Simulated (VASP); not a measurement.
Write the native input for VASP 6.6.1 that does the following.

| Item | Value |
| --- | --- |
| Task | electric field gradients |
| Functional | PBEsol |
| Potentials or basis | VASP PAW PBE potentials, release 64 (Ba_sv, Ti_sv, O) |
| Cutoff | 520 eV |
| k mesh | 8 × 8 × 8 |
| Occupations | fermi-dirac, width 0.05 eV |
| Spin | no spin polarisation |
| Dipole correction | no |
| Further INCAR settings | ALGO = Normal; EDIFF = 1e-08; NBANDS = 28 |

The structure of BaTiO3 lies in POSCAR:

```
BaTiO3
1.0
    4.0637820000      0.0000000000      0.0000000000
    0.0000000000      2.8937910000      2.8458000000
    0.0000000000     -2.8937910000      2.8458000000
Ba Ti O
1 1 3
Direct
    0.0000000000      0.0000000000      0.0000000000
    0.5000000000      0.5079000000      0.5079000000
    0.0000000000      0.4921000000      0.4921000000
    0.5000000000      0.5025100000      0.9937100000
    0.5000000000      0.9937100000      0.5025100000
```

This cell differs from its parent crystal: equal xx and yy strain of +2 %.

These files were run (other wordings do the same):

INCAR

```
SYSTEM = BaTiO3
PREC = Accurate
ENCUT = 520
EDIFF = 1E-8
ISMEAR = -1
SIGMA = 0.05
LREAL = .False.
LASPH = .True.
NELM = 120
ALGO = Normal
ISIF = 2
LWAVE = .False.
LCHARG = .False.
GGA = PS
LEFG = .True.
NBANDS = 28
GGA_COMPAT = .False.
```

KPOINTS

```
Automatic mesh
0
Gamma
  8 8 8
  0 0 0
```

Potentials or basis: VASP PAW PBE potentials, release 64 (Ba_sv, Ti_sv, O).

Command:

```console
$ cat potpaw_PBE.64/Ba_sv/POTCAR potpaw_PBE.64/Ti_sv/POTCAR potpaw_PBE.64/O/POTCAR > POTCAR
$ mpirun -np 1 vasp_std > vasp.out
```

Results of the run:

```
Pressure                                : -8.5 GPa
Largest force                           : 0.293 eV/Å
Band gap on the k mesh                  : 1.69 eV (least direct gap 1.88 eV)
Largest electric field gradient by atom : Ba -12.2; Ti -4.6; O +28.6, +24.9 (each value once) V/Å²
```

Caveat: the cell differs from its parent crystal (equal xx and yy strain of +2 %); the cell stands under tension; without QUAD_EFG the Cq values of the log hold for a quadrupole moment of 1 mb, not for the nuclei; the PAW data sets were made with another functional, which shifts forces and pressure a little; spin-orbit coupling is left out, which moves the levels of the heavy elements.

Run time: 3.1 min on 1 thread of Oxide Virtual Turin-like Processor (shared host), peak memory 0.28 GiB.
